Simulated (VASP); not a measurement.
# Pb (Fm-3m) in VASP: single point with r2SCAN+rVV10

Aim: the single point of Pb with r2SCAN+rVV10.

Program: VASP 6.6.1. These are calculated values, not measurements. Logs are shortened: lines on timing, memory, paths and dates and some standing lists are left out, and cuts for length are marked.

## 1. The cell of the first run

The structure is cubic, space group Fm-3m (No. 225). Conventional cell: a = 4.950 Å, b = 4.950 Å, c = 4.950 Å, α = 90.00°, β = 90.00°, γ = 90.00°. Within 4.6 Å of Pb (site symmetry m-3m) lie 12 Pb at 3.50 Å.

## 2. Single point, r2SCAN+rVV10

POSCAR reads:

```
Pb
1.0
    0.0000000000      2.4750200000      2.4750200000
    2.4750200000      0.0000000000      2.4750200000
    2.4750200000      2.4750200000      0.0000000000
Pb
1
Direct
    0.0000000000      0.0000000000      0.0000000000
```

INCAR.step1 reads:

```
PREC = Accurate ; ENCUT = 550
ISMEAR = 0 ; SIGMA = 0.1
LREAL = False ; LASPH = True
NELM = 120 ; NBANDS = 13
GGA = PE ; ALGO = Normal
EDIFF = 1E-5 ; LWAVE = True
LCHARG = False ; GGA_COMPAT = False
```

INCAR.step2 reads:

```
PREC = Accurate ; ENCUT = 550
EDIFF = 1E-6 ; ISMEAR = 0
SIGMA = 0.1 ; LREAL = False
LASPH = True ; NELM = 120
ALGO = Normal ; ISIF = 2
LWAVE = False ; LCHARG = True
METAGGA = R2SCAN ; LMIXTAU = True
LUSE_VDW = True ; IVDW_NL = 2
BPARAM = 11.95 ; CPARAM = 0.0093
LELF = True ; LVHAR = True
NBANDS = 13 ; ISTART = 1
GGA_COMPAT = False
```

KPOINTS reads:

```
regular mesh
0
Gamma
  6 6 6
```

Potentials or basis: VASP PAW PBE potentials, release 64 (Pb_d).

Command:

```sh
> cat potpaw_PBE.64/Pb_d/POTCAR > POTCAR
> cp INCAR.step1 INCAR
> mpirun -np 1 vasp_std > vasp.out
> cp INCAR.step2 INCAR
> mpirun -np 1 vasp_std > vasp.out
```

OUTCAR:

```text
PREC = Accurate
   ENCUT = 550
   EDIFF = 1E-6
   ISMEAR = 0
   LREAL = False
   LASPH = True
   NELM = 120
   ISIF = 2
   METAGGA = R2SCAN
   IVDW_NL = 2
   BPARAM = 11.95
   ISTART = 1

 ion  position               nearest neighbor table
   1  0.000  0.000  0.000-

  LATTYP: Found a face centered cubic cell.
 ALAT       =     4.9500400000

  Lattice vectors:

 A1 = (   0.0000000000,   2.4750200000,   2.4750200000)
 A2 = (   2.4750200000,   0.0000000000,   2.4750200000)
 A3 = (   2.4750200000,   2.4750200000,   0.0000000000)

Analysis of symmetry for initial positions (statically):
=====================================================================
 Subroutine PRICEL returns:
 Original cell was already a primitive cell.

 Routine SETGRP: Setting up the symmetry group for a
 face centered cubic supercell.

 Subroutine GETGRP returns: Found 48 space group operations
 (whereof 48 operations were pure point group operations)
 out of a pool of 48 trial point group operations.

The static configuration has the point symmetry O_h .

Analysis of symmetry for dynamics (positions and initial velocities):
=====================================================================
 Subroutine PRICEL returns:
 Original cell was already a primitive cell.

 Routine SETGRP: Setting up the symmetry group for a
 face centered cubic supercell.

 Subroutine GETGRP returns: Found 48 space group operations
 (whereof 48 operations were pure point group operations)
 out of a pool of 48 trial point group operations.

The dynamic configuration has the point symmetry O_h .

 Subroutine INISYM returns: Found 48 space group operations
 (whereof 48 operations are pure point group operations),
 and found     1 'primitive' translations

----------------------------------------------------------------------------------------

                                     Primitive cell

  volume of cell :      30.3226

  direct lattice vectors                    reciprocal lattice vectors
     0.000000000  2.475020000  2.475020000    -0.202018570  0.202018570  0.202018570
     2.475020000  0.000000000  2.475020000     0.202018570 -0.202018570  0.202018570
     2.475020000  2.475020000  0.000000000     0.202018570  0.202018570 -0.202018570

  length of vectors
     3.500206851  3.500206851  3.500206851     0.349906427  0.349906427  0.349906427

  position of ions in fractional coordinates (direct lattice)
     0.000000000  0.000000000  0.000000000

  ion indices of the primitive-cell ions
   primitive index   ion index
                 1           1

----------------------------------------------------------------------------------------

 KPOINTS: regular mesh

Automatic generation of k-mesh.
 Grid dimensions read from file:
 generate k-points for:    6    6    6

 Generating k-lattice:

  Cartesian coordinates                     Fractional coordinates (reciprocal lattice)
    -0.033669762  0.033669762  0.033669762     0.166666667  0.000000000  0.000000000
     0.033669762 -0.033669762  0.033669762     0.000000000  0.166666667  0.000000000
     0.033669762  0.033669762 -0.033669762     0.000000000  0.000000000  0.166666667

  Length of vectors
     0.058317738  0.058317738  0.058317738

  Shift w.r.t. Gamma in fractional coordinates (k-lattice)
     0.000000000  0.000000000  0.000000000

 Subroutine IBZKPT returns following result:
 ===========================================

 Found     16 irreducible k-points:

 Following reciprocal coordinates:
            Coordinates               Weight
  0.000000  0.000000  0.000000      1.000000
  0.166667  0.000000  0.000000      8.000000
  0.333333  0.000000  0.000000      8.000000
  0.500000  0.000000  0.000000      4.000000
  0.166667  0.166667  0.000000      6.000000
  0.333333  0.166667  0.000000     24.000000
[... 8 lines left out ...]
 -0.333333  0.333333  0.166667     24.000000
 -0.333333  0.500000  0.166667     12.000000
   k-points           NKPTS =     16   k-points in BZ     NKDIM =     16   number of bands    NBANDS=     13
   number of dos      NEDOS =    301   number of ions     NIONS =      1
   total plane-waves  NPLWV =  21952
   dimension x,y,z NGX =    28 NGY =   28 NGZ =   28
   dimension x,y,z NGXF=    56 NGYF=   56 NGZF=   56
   ions per type =               1
   NGX,Y,Z   is equivalent  to a cutoff of  13.30, 13.30, 13.30 a.u.
   NGXF,Y,Z  is equivalent  to a cutoff of  26.60, 26.60, 26.60 a.u.
 SYSTEM =  unknown system
   PREC   = accura    normal or accurate (medium, high low for compatibility)
   ISTART =      1    job   : 0-new  1-cont  2-samecut
   ICHARG =      0    charge: 1-file 2-atom 10-const
   ISPIN  =      1    spin polarized calculation?
   LNONCOLLINEAR =      F non collinear calculations
   LSORBIT =      F    spin-orbit coupling
   LASPH  =      T    aspherical Exc in radial PAW
   ENCUT  =  550.0 eV  40.42 Ry    6.36 a.u.   6.69  6.69  6.69*2*pi/ulx,y,z
   NELM   =    120;   NELMIN=  2; NELMDL=  0     # of ELM steps
   EDIFF  = 0.1E-05   stopping-criterion for ELM
   LREAL  =      F    real-space projection
   EDIFFG = 0.1E-04   stopping-criterion for IOM
   NSW    =      0    number of steps for IOM
   IBRION =     -1    ionic relax: 0-MD 1-quasi-New 2-CG
   NFREE  =      0    steps in history (QN), initial steepest desc. (CG)
   ISIF   =      2    stress and relaxation
   ISYM   =      2    0-nonsym 1-usesym 2-fastsym
   POTIM  = 0.5000    time-step for ionic-motion
   TEBEG  =    0.0;   TEEND  =   0.0 temperature during run
   PSTRESS=    0.0 pullay stress
   NELECT =      14.0000    total number of electrons
   NUPDOWN=      -1.0000    fix difference up-down
   EMIN   =  10.00;   EMAX   =-10.00  energy-range for DOS
   EFERMI =   0.00;   METHOD = LEGACY
   ISMEAR =     0;   SIGMA  =   0.10  broadening in eV -4-tet -1-fermi 0-gaus
   EFERMI_NEDOS =   21; number of points for ismear=-14 and -15
   IALGO  =     38    algorithm
   IMIX   =      4    mixing-type and parameters
     AMIX     =   0.40;   BMIX     =  1.00
     AMIX_MAG =   1.60;   BMIX_MAG =  1.00
  volume/ion in A,a.u.               =      30.32       204.63
  Fermi-wavevector in a.u.,A,eV,Ry     =   1.265306  2.391081 21.782907  1.600999
  Thomas-Fermi vector in A             =   2.398566
   LORBIT       =      0    0 simple, 1 ext, 2 COOP (PROOUT), +10 PAW based schemes
   METAGGA = R2SCAN    functional components
   LHFCALC =     F    Hartree Fock is set to
   AEXX    =    0.0000 exact exchange contribution
   IVDW_NL    =     2    kernel type
   BPARAM     =11.9500
   IVDW    =     0    specifies the selected vdW correction
   LEPSILON=     F    determine dielectric tensor
   LRPA    =     F    only Hartree local field effects (RPA)
 non-spin polarized calculation
 Gauss-broadening in eV      SIGMA  =   0.10
  energy-cutoff  :      550.00
  volume of cell :       30.32
 maximum number of plane-waves:       911
   NGX = 13   NGY = 13   NGZ = 13

 number of electron      13.9999999 magnetization

 Free energy of the ion-electron system (eV)
  ---------------------------------------------------
  ext. energy  EPLUGINS =         0.00000000
  ---------------------------------------------------
  free energy    TOTEN  =       -55.81854203 eV

  energy without entropy =      -55.81503006  energy(sigma->0) =      -55.81678604

 E-fermi :   7.3789     XC(G=0): -10.9484

 val. band max:        7.1933339507   @ k =   0.3333   0.3333   0.0000
 cond. band min:       7.4588256912   @ k =   0.3333   0.1667   0.0000
 fundamental gap:      0.2654917406
 Fermi energy:         7.3789197398

 k-point     1 :       0.0000    0.0000    0.0000
  band No.  band energies     occupation
      1     -10.4665      2.00000
      2     -10.4665      2.00000
      3     -10.4665      2.00000
      4     -10.3216      2.00000
      5     -10.3216      2.00000
      6      -5.0850      2.00000
      7      14.9582      0.00000
      8      14.9582      0.00000
      9      14.9582      0.00000
     10      17.5737      0.00000
     11      19.4988      0.00000
     12      20.2992      0.00000
     13      20.2992      0.00000

 k-point     2 :       0.1667    0.0000    0.0000
  band No.  band energies     occupation
      1     -10.4697      2.00000
      2     -10.4353      2.00000
      3     -10.4353      2.00000
      4     -10.3150      2.00000
      5     -10.3150      2.00000
      6      -4.5219      2.00000
      7      10.7114      0.00000
      8      14.3568      0.00000
      9      14.3568      0.00000
     10      16.9502      0.00000
     11      20.6430      0.00000
     12      21.0391      0.00000
     13      21.0392      0.00000

 k-point     3 :       0.3333    0.0000    0.0000
  band No.  band energies     occupation
      1     -10.4878      2.00000
      2     -10.4406      2.00000
      3     -10.4406      2.00000
      4     -10.2312      2.00000
      5     -10.2312      2.00000
      6      -2.8815      2.00000
      7       5.6384      2.00000
      8      13.4204      0.00000
      9      13.4204      0.00000
     10      16.7309      0.00000
     11      18.4687      0.00000
     12      19.5465      0.00000
     13      19.5465      0.00000
[... 177 lines left out ...]
 k-point    15 :      -0.3333    0.3333    0.1667
  band No.  band energies     occupation
      1     -10.4730      2.00000
      2     -10.4293      2.00000
      3     -10.3303      2.00000
      4     -10.2901      2.00000
      5     -10.1709      2.00000
      6      -0.2147      2.00000
      7       4.4690      2.00000
      8       7.1856      1.99374
      9       9.3695      0.00000
     10      17.1921      0.00000
     11      19.1770      0.00000
     12      22.2344      0.00000
     13      22.2365      0.00000

 k-point    16 :      -0.3333    0.5000    0.1667
  band No.  band energies     occupation
      1     -10.5271      2.00000
      2     -10.4851      2.00000
      3     -10.2731      2.00000
      4     -10.2444      2.00000
      5     -10.1347      2.00000
      6       0.3359      2.00000
      7       4.6484      2.00000
      8       7.1018      1.99991
      9       7.9050      0.00000
     10      16.6055      0.00000
     11      17.4058      0.00000
     12      22.8429      0.00000
     13      23.2759      0.00000

------------------------ aborting loop because EDIFF is reached ----------------------------------------

  FORCE on cell =-STRESS in cart. coord.  units (eV):
  Direction    XX          YY          ZZ          XY          YZ          ZX
  --------------------------------------------------------------------------------------
  -------------------------------------------------------------------------------------
  Total        0.2349882      0.2349882      0.2349882     -0.0000000     -0.0000000      0.0000000
  in kB       12.4162523     12.4162523     12.4162523     -0.0000000     -0.0000000      0.0000000
  external PRESSURE =      12.4162523 kB  Pullay stress =       0.0000000 kB

 VOLUME and BASIS-vectors are now :
 -----------------------------------------------------------------------------
  energy-cutoff  :      550.00
  volume of cell :       30.32
      direct lattice vectors                 reciprocal lattice vectors
     0.000000000  2.475020000  2.475020000    -0.202018570  0.202018570  0.202018570
     2.475020000  0.000000000  2.475020000     0.202018570 -0.202018570  0.202018570
     2.475020000  2.475020000  0.000000000     0.202018570  0.202018570 -0.202018570

 POSITION                                       TOTAL-FORCE (eV/Angst)
 -----------------------------------------------------------------------------------
      0.00000      0.00000      0.00000        -0.000000      0.000000     -0.000000
 -----------------------------------------------------------------------------------
    total drift:                               -0.000000     -0.000000     -0.000000

  FREE ENERGIE OF THE ION-ELECTRON SYSTEM (eV)
  ---------------------------------------------------
  free  energy   TOTEN  =       -55.8185420268 eV

  energy  without entropy=      -55.8150300561  energy(sigma->0) =      -55.81678604
```

Run time: 70 s. Hardware: 1 thread of Intel Xeon 8481C, shared host; peak memory 0.26 GiB.

Results:

* Free energy: -55.8185 eV
* Pressure: 1.2 GPa
* Band gap on the k mesh: zero (bands 7 and 8 overlap by 9.41 eV)

Levels at points of the mesh, in eV from the Fermi level:
```csv
k point,band 5,band 6,band 7,band 8,band 9,band 10
"(0.00, 0.00, 0.00)",-17.70,-12.46,7.58,7.58,7.58,10.19
"(0.50, 0.00, 0.00)",-17.55,-8.63,-4.56,5.64,5.64,9.76
"(0.50, 0.50, 0.00)",-17.51,-7.12,-3.65,1.96,1.96,5.75
```

Caveat: the k points lie up to 0.37 Å⁻¹ apart, too coarse for converged energies and pressures of a metal; the PAW data sets were made with another functional, which shifts forces and pressure a little; spin-orbit coupling is left out, which moves the levels of the heavy elements.

The gap in the log of VASP goes by the Fermi energy; the results here count the filled bands.